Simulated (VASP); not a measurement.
# AlN (F-43m) in VASP: further runs

The runs below take AlN through single point, with PBE.

All numbers are computed with VASP 6.6.1; they aren't measurements. Logs are shortened: lines on timing, memory, paths and dates and some standing lists are left out, and cuts for length are marked.

### 1 The cell of the first run

Symmetry: F-43m, No. 216, cubic system. The conventional cell has a = 4.370 Å, b = 4.370 Å, c = 4.370 Å, α = 90.00°, β = 90.00°, γ = 90.00°. Within 2.5 Å of Al (site symmetry -43m) lie 4 N at 1.89 Å. N (site symmetry -43m) has 4 Al at 1.89 Å within 2.5 Å.

### 2 Single point, PBE

INCAR

```
SYSTEM = AlN
ALGO     = Normal         ! electronic algorithm
EDIFF    = 1E-6           ! SCF threshold, eV
ENCUT    = 600            ! plane-wave cutoff, eV
GGA      = PE             ! functional
GGA_COMPAT= .FALSE.      
ISIF     = 2              ! what is computed and relaxed
ISMEAR   = 0              ! smearing method
LASPH    = .TRUE.         ! aspherical terms in the spheres
LCHARG   = .TRUE.         ! write CHGCAR
LELF     = .TRUE.         ! ELF
LREAL    = .FALSE.        ! projectors in reciprocal space
LVHAR    = .TRUE.       
LWAVE    = .FALSE.        ! write WAVECAR
NBANDS   = 11             ! bands
NELM     = 120            ! most SCF steps
PREC     = Accurate       ! precision mode
SIGMA    = 0.01           ! smearing width, eV
```

KPOINTS

```
k-points
0
G
  16 16 16
  0 0 0
```

POSCAR

```
AlN
1.0
    0.0000000000      2.1848764125      2.1848764125
    2.1848764125      0.0000000000      2.1848764125
    2.1848764125      2.1848764125      0.0000000000
Al N
1 1
Direct
    0.0000000000      0.0000000000      0.0000000000
    0.2500000000      0.2500000000      0.2500000000
```

Potentials or basis: VASP PAW PBE potentials, release 64 (Al, N).

On the command line:

```bash
$ cat potpaw_PBE.64/Al/POTCAR potpaw_PBE.64/N/POTCAR > POTCAR
$ mpirun -np 1 vasp_std > vasp.out
```

OUTCAR:

```text
SYSTEM = AlN
   EDIFF = 1E-6
   ENCUT = 600
   GGA = PE
   ISIF = 2
   ISMEAR = 0
   LASPH = .TRUE.
   LREAL = .FALSE.
   NELM = 120
   PREC = Accurate

 ion  position               nearest neighbor table
   1  0.000  0.000  0.000-   2 1.89   2 1.89   2 1.89   2 1.89
   2  0.250  0.250  0.250-   1 1.89   1 1.89   1 1.89   1 1.89

  LATTYP: Found a face centered cubic cell.
 ALAT       =     4.3697528250

  Lattice vectors:

 A1 = (   0.0000000000,   2.1848764125,   2.1848764125)
 A2 = (   2.1848764125,   0.0000000000,   2.1848764125)
 A3 = (   2.1848764125,   2.1848764125,   0.0000000000)

Analysis of symmetry for initial positions (statically):
=====================================================================
 Subroutine PRICEL returns:
 Original cell was already a primitive cell.

 Routine SETGRP: Setting up the symmetry group for a
 face centered cubic supercell.

 Subroutine GETGRP returns: Found 24 space group operations
 (whereof 24 operations were pure point group operations)
 out of a pool of 48 trial point group operations.

The static configuration has the point symmetry T_d .

Analysis of symmetry for dynamics (positions and initial velocities):
=====================================================================
 Subroutine PRICEL returns:
 Original cell was already a primitive cell.

 Routine SETGRP: Setting up the symmetry group for a
 face centered cubic supercell.

 Subroutine GETGRP returns: Found 24 space group operations
 (whereof 24 operations were pure point group operations)
 out of a pool of 48 trial point group operations.

The dynamic configuration has the point symmetry T_d .

 Subroutine INISYM returns: Found 24 space group operations
 (whereof 24 operations are pure point group operations),
 and found     1 'primitive' translations

----------------------------------------------------------------------------------------

                                     Primitive cell

  volume of cell :      20.8598

  direct lattice vectors                    reciprocal lattice vectors
     0.000000000  2.184876412  2.184876412    -0.228845896  0.228845896  0.228845896
     2.184876412  0.000000000  2.184876412     0.228845896 -0.228845896  0.228845896
     2.184876412  2.184876412  0.000000000     0.228845896  0.228845896 -0.228845896

  length of vectors
     3.089881855  3.089881855  3.089881855     0.396372719  0.396372719  0.396372719

  position of ions in fractional coordinates (direct lattice)
     0.000000000  0.000000000  0.000000000
     0.250000000  0.250000000  0.250000000

  ion indices of the primitive-cell ions
   primitive index   ion index
                 1           1
                 2           2

----------------------------------------------------------------------------------------

 KPOINTS: k-points

Automatic generation of k-mesh.
 Grid dimensions read from file:
 generate k-points for:   16   16   16

 Generating k-lattice:

  Cartesian coordinates                     Fractional coordinates (reciprocal lattice)
    -0.014302868  0.014302868  0.014302868     0.062500000  0.000000000  0.000000000
     0.014302868 -0.014302868  0.014302868     0.000000000  0.062500000  0.000000000
     0.014302868  0.014302868 -0.014302868     0.000000000  0.000000000  0.062500000

  Length of vectors
     0.024773295  0.024773295  0.024773295

  Shift w.r.t. Gamma in fractional coordinates (k-lattice)
     0.000000000  0.000000000  0.000000000

 Subroutine IBZKPT returns following result:
 ===========================================

 Found    145 irreducible k-points:

 Following reciprocal coordinates:
            Coordinates               Weight
  0.000000  0.000000  0.000000      1.000000
  0.062500  0.000000  0.000000      8.000000
  0.125000  0.000000  0.000000      8.000000
  0.187500  0.000000  0.000000      8.000000
  0.250000  0.000000  0.000000      8.000000
  0.312500  0.000000  0.000000      8.000000
[... 16 lines left out ...]
 -0.125000  0.062500  0.000000     24.000000
 -0.062500  0.062500  0.000000     12.000000
 [... further k-points ...]
   k-points           NKPTS =    145   k-points in BZ     NKDIM =    145   number of bands    NBANDS=     11
   number of dos      NEDOS =    301   number of ions     NIONS =      2
   total plane-waves  NPLWV =  21952
   dimension x,y,z NGX =    28 NGY =   28 NGZ =   28
   dimension x,y,z NGXF=    56 NGYF=   56 NGZF=   56
   ions per type =               1   1
   NGX,Y,Z   is equivalent  to a cutoff of  15.06, 15.06, 15.06 a.u.
   NGXF,Y,Z  is equivalent  to a cutoff of  30.13, 30.13, 30.13 a.u.
 SYSTEM =  AlN
   PREC   = accura    normal or accurate (medium, high low for compatibility)
   ISTART =      0    job   : 0-new  1-cont  2-samecut
   ICHARG =      2    charge: 1-file 2-atom 10-const
   ISPIN  =      1    spin polarized calculation?
   LNONCOLLINEAR =      F non collinear calculations
   LSORBIT =      F    spin-orbit coupling
   LASPH  =      T    aspherical Exc in radial PAW
   ENCUT  =  600.0 eV  44.10 Ry    6.64 a.u.   6.17  6.17  6.17*2*pi/ulx,y,z
   NELM   =    120;   NELMIN=  2; NELMDL= -5     # of ELM steps
   EDIFF  = 0.1E-05   stopping-criterion for ELM
   LREAL  =      F    real-space projection
   EDIFFG = 0.1E-04   stopping-criterion for IOM
   NSW    =      0    number of steps for IOM
   IBRION =     -1    ionic relax: 0-MD 1-quasi-New 2-CG
   NFREE  =      0    steps in history (QN), initial steepest desc. (CG)
   ISIF   =      2    stress and relaxation
   ISYM   =      2    0-nonsym 1-usesym 2-fastsym
   POTIM  = 0.5000    time-step for ionic-motion
   TEBEG  =    0.0;   TEEND  =   0.0 temperature during run
   PSTRESS=    0.0 pullay stress
   NELECT =       8.0000    total number of electrons
   NUPDOWN=      -1.0000    fix difference up-down
   EMIN   =  10.00;   EMAX   =-10.00  energy-range for DOS
   EFERMI =   0.00;   METHOD = LEGACY
   ISMEAR =     0;   SIGMA  =   0.01  broadening in eV -4-tet -1-fermi 0-gaus
   EFERMI_NEDOS =   21; number of points for ismear=-14 and -15
   IALGO  =     38    algorithm
   IMIX   =      4    mixing-type and parameters
     AMIX     =   0.40;   BMIX     =  1.00
     AMIX_MAG =   1.60;   BMIX_MAG =  1.00
  volume/ion in A,a.u.               =      10.43        70.38
  Fermi-wavevector in a.u.,A,eV,Ry     =   1.189418  2.247675 19.248378  1.414716
  Thomas-Fermi vector in A             =   2.325526
   LORBIT       =      0    0 simple, 1 ext, 2 COOP (PROOUT), +10 PAW based schemes
   GGA     = PE    functional components
   LHFCALC =     F    Hartree Fock is set to
   AEXX    =    0.0000 exact exchange contribution
   IVDW    =     0    specifies the selected vdW correction
   LEPSILON=     F    determine dielectric tensor
   LRPA    =     F    only Hartree local field effects (RPA)
 non-spin polarized calculation
 Gauss-broadening in eV      SIGMA  =   0.01
  energy-cutoff  :      600.00
  volume of cell :       20.86
 maximum number of plane-waves:       725
 NGX is ok and might be reduce to    28
   NGX = 13   NGY = 13   NGZ = 13

 number of electron       7.9999999 magnetization

 Free energy of the ion-electron system (eV)
  ---------------------------------------------------
  ext. energy  EPLUGINS =         0.00000000
  ---------------------------------------------------
  free energy    TOTEN  =       -14.84268739 eV

  energy without entropy =      -14.84268739  energy(sigma->0) =      -14.84268739

 E-fermi :   6.0247     XC(G=0): -10.9286

 val. band max:        5.9582914223   @ k =   0.0000   0.0000   0.0000
 cond. band min:       9.2756905437   @ k =   0.5000   0.5000   0.0000
 fundamental gap:      3.3173991214
 Fermi energy:         6.0246985640

 k-point     1 :       0.0000    0.0000    0.0000
  band No.  band energies     occupation
      1      -9.0161      2.00000
      2       5.9583      2.00000
      3       5.9583      2.00000
      4       5.9583      2.00000
      5      10.1437      0.00000
      6      18.5068      0.00000
      7      18.5068      0.00000
      8      18.5068      0.00000
      9      23.6373      0.00000
     10      23.6373      0.00000
     11      25.0367      0.00000

 k-point     2 :       0.0625    0.0000    0.0000
  band No.  band energies     occupation
      1      -8.9585      2.00000
      2       5.6097      2.00000
      3       5.9376      2.00000
      4       5.9376      2.00000
      5      10.4345      0.00000
      6      18.3444      0.00000
      7      18.5684      0.00000
      8      18.5684      0.00000
      9      22.9169      0.00000
     10      22.9169      0.00000
     11      24.6458      0.00000

 k-point     3 :       0.1250    0.0000    0.0000
  band No.  band energies     occupation
      1      -8.7892      2.00000
      2       4.7790      2.00000
      3       5.8798      2.00000
      4       5.8798      2.00000
      5      11.0859      0.00000
      6      17.9337      0.00000
      7      18.6792      0.00000
      8      18.6792      0.00000
      9      22.0998      0.00000
     10      22.0998      0.00000
     11      23.9886      0.00000

 k-point     4 :       0.1875    0.0000    0.0000
  band No.  band energies     occupation
      1      -8.5186      2.00000
      2       3.7561      2.00000
      3       5.7966      2.00000
      4       5.7966      2.00000
      5      11.7964      0.00000
      6      17.4216      0.00000
      7      18.6206      0.00000
      8      18.6206      0.00000
      9      21.8207      0.00000
     10      21.8207      0.00000
     11      23.4563      0.00000
[... 239 lines left out ...]
 k-point    22 :      -0.1875    0.0625    0.0000
  band No.  band energies     occupation
      1      -8.3625      2.00000
      2       3.3714      2.00000
      3       5.4860      2.00000
      4       5.8587      2.00000
      5      12.1564      0.00000
      6      17.2107      0.00000
      7      18.2901      0.00000
      8      18.5938      0.00000
      9      20.9851      0.00000
     10      22.5263      0.00000
     11      24.1996      0.00000

 k-point    23 :      -0.1250    0.0625    0.0000
  band No.  band energies     occupation
      1      -8.6606      2.00000
      2       4.3578      2.00000
      3       5.6270      2.00000
      4       5.9274      2.00000
      5      11.4876      0.00000
      6      17.7073      0.00000
      7      18.5653      0.00000
      8      18.7648      0.00000
      9      21.0456      0.00000
     10      22.3372      0.00000
     11      24.7197      0.00000

 k-point    24 :      -0.0625    0.0625    0.0000
  band No.  band energies     occupation
      1      -8.8637      2.00000
      2       5.1766      2.00000
      3       5.7871      2.00000
      4       5.9559      2.00000
      5      10.8352      0.00000
      6      18.1064      0.00000
      7      18.6393      0.00000
      8      18.6524      0.00000
      9      21.8141      0.00000
     10      22.6966      0.00000
     11      25.3066      0.00000

 [... further k-points ...]

------------------------ aborting loop because EDIFF is reached ----------------------------------------

  FORCE on cell =-STRESS in cart. coord.  units (eV):
  Direction    XX          YY          ZZ          XY          YZ          ZX
  --------------------------------------------------------------------------------------
  -------------------------------------------------------------------------------------
  Total        0.5471578      0.5471578      0.5471578      0.0000000      0.0000000      0.0000000
  in kB       42.0254666     42.0254666     42.0254666      0.0000000      0.0000000      0.0000000
  external PRESSURE =      42.0254666 kB  Pullay stress =       0.0000000 kB

 VOLUME and BASIS-vectors are now :
 -----------------------------------------------------------------------------
  energy-cutoff  :      600.00
  volume of cell :       20.86
      direct lattice vectors                 reciprocal lattice vectors
     0.000000000  2.184876412  2.184876412    -0.228845896  0.228845896  0.228845896
     2.184876412  0.000000000  2.184876412     0.228845896 -0.228845896  0.228845896
     2.184876412  2.184876412  0.000000000     0.228845896  0.228845896 -0.228845896

 POSITION                                       TOTAL-FORCE (eV/Angst)
 -----------------------------------------------------------------------------------
      0.00000      0.00000      0.00000        -0.000000     -0.000000     -0.000000
      1.09244      1.09244      1.09244         0.000000      0.000000      0.000000
 -----------------------------------------------------------------------------------
    total drift:                                0.000000      0.000000      0.000000

  FREE ENERGIE OF THE ION-ELECTRON SYSTEM (eV)
  ---------------------------------------------------
  free  energy   TOTEN  =       -14.8426873894 eV

  energy  without entropy=      -14.8426873894  energy(sigma->0) =      -14.84268739
```

Wall time 36 s (1 thread of Intel Xeon 8481C, shared host); peak memory 0.18 GiB.

What came out:

* Free energy: -14.8427 eV
* Pressure: 4.2 GPa
* Band gap on the k mesh: 3.32 eV (least direct gap 4.19 eV)

Levels at points of the mesh, in eV from the valence-band top:
```
           k point  band 1  band 2  band 3  band 4  band 5  band 6  band 7  band 8  band 9
(0.00, 0.00, 0.00)  -14.97    0.00    0.00    0.00    4.19   12.55   12.55   12.55   17.68
(0.50, 0.00, 0.00)  -12.93   -5.85   -0.48   -0.48    7.37    9.86   11.14   11.14   17.97
(0.50, 0.50, 0.00)  -12.30   -4.90   -1.77   -1.77    3.32    8.61   13.94   15.72   15.72
```

Caveat: the cell stands under pressure; the structure was generated, so it needn't be the stable form of AlN. A k mesh can miss the band edges.

### 3 Single point, PBE

INCAR

```
SYSTEM = AlN
PREC     = Accurate       ! precision mode
ENCUT    = 600            ! plane-wave cutoff, eV
EDIFF    = 1E-6           ! SCF threshold, eV
ISMEAR   = 0              ! smearing method
SIGMA    = 0.01           ! smearing width, eV
LREAL    = .FALSE.        ! projectors in reciprocal space
LASPH    = .TRUE.         ! aspherical terms in the spheres
NELM     = 120            ! most SCF steps
ALGO     = Normal         ! electronic algorithm
ISIF     = 2              ! what is computed and relaxed
LWAVE    = .FALSE.        ! write WAVECAR
LCHARG   = .TRUE.         ! write CHGCAR
GGA      = PE             ! functional
LELF     = .TRUE.         ! ELF
LVHAR    = .TRUE.       
NBANDS   = 11             ! bands
GGA_COMPAT= .FALSE.
```

KPOINTS

```
regular mesh
0
G
  20 20 20
  0 0 0
```

POSCAR is that of step 2.

Potentials or basis: VASP PAW PBE potentials, release 64 (Al, N).

On the command line:

```bash
$ cat potpaw_PBE.64/Al/POTCAR potpaw_PBE.64/N/POTCAR > POTCAR
$ mpirun -np 1 vasp_std > vasp.out
```

OUTCAR:

```text
SYSTEM = AlN
   PREC = Accurate
   ENCUT = 600
   EDIFF = 1E-6
   ISMEAR = 0
   LREAL = .FALSE.
   LASPH = .TRUE.
   NELM = 120
   ISIF = 2
   GGA = PE

 ion  position               nearest neighbor table
   1  0.000  0.000  0.000-   2 1.89   2 1.89   2 1.89   2 1.89
   2  0.250  0.250  0.250-   1 1.89   1 1.89   1 1.89   1 1.89

  LATTYP: Found a face centered cubic cell.
 ALAT       =     4.3697528250

  Lattice vectors:

 A1 = (   0.0000000000,   2.1848764125,   2.1848764125)
[... 522 lines left out ...]

------------------------ aborting loop because EDIFF is reached ----------------------------------------

  FORCE on cell =-STRESS in cart. coord.  units (eV):
  Direction    XX          YY          ZZ          XY          YZ          ZX
  --------------------------------------------------------------------------------------
  -------------------------------------------------------------------------------------
  Total        0.5472118      0.5472118      0.5472118     -0.0000000     -0.0000000     -0.0000000
  in kB       42.0296188     42.0296188     42.0296188     -0.0000000     -0.0000000     -0.0000000
  external PRESSURE =      42.0296188 kB  Pullay stress =       0.0000000 kB

 VOLUME and BASIS-vectors are now :
 -----------------------------------------------------------------------------
  energy-cutoff  :      600.00
  volume of cell :       20.86
      direct lattice vectors                 reciprocal lattice vectors
     0.000000000  2.184876412  2.184876412    -0.228845896  0.228845896  0.228845896
     2.184876412  0.000000000  2.184876412     0.228845896 -0.228845896  0.228845896
     2.184876412  2.184876412  0.000000000     0.228845896  0.228845896 -0.228845896

 POSITION                                       TOTAL-FORCE (eV/Angst)
 -----------------------------------------------------------------------------------
      0.00000      0.00000      0.00000        -0.000000     -0.000000     -0.000000
      1.09244      1.09244      1.09244         0.000000      0.000000      0.000000
 -----------------------------------------------------------------------------------
    total drift:                                0.000000      0.000000      0.000000

  FREE ENERGIE OF THE ION-ELECTRON SYSTEM (eV)
  ---------------------------------------------------
  free  energy   TOTEN  =       -14.8426824253 eV

  energy  without entropy=      -14.8426824253  energy(sigma->0) =      -14.84268243
```

Run time: 74 s. Hardware: 1 thread of Intel Xeon 8481C, shared host; peak memory 0.2 GiB.

What came out:

```
Free energy            : -14.8427 eV
Pressure               : 4.2 GPa
Band gap on the k mesh : 3.32 eV (least direct gap 4.19 eV)
```

Caveat: the cell stands under pressure; the structure was generated, so it needn't be the stable form of AlN.
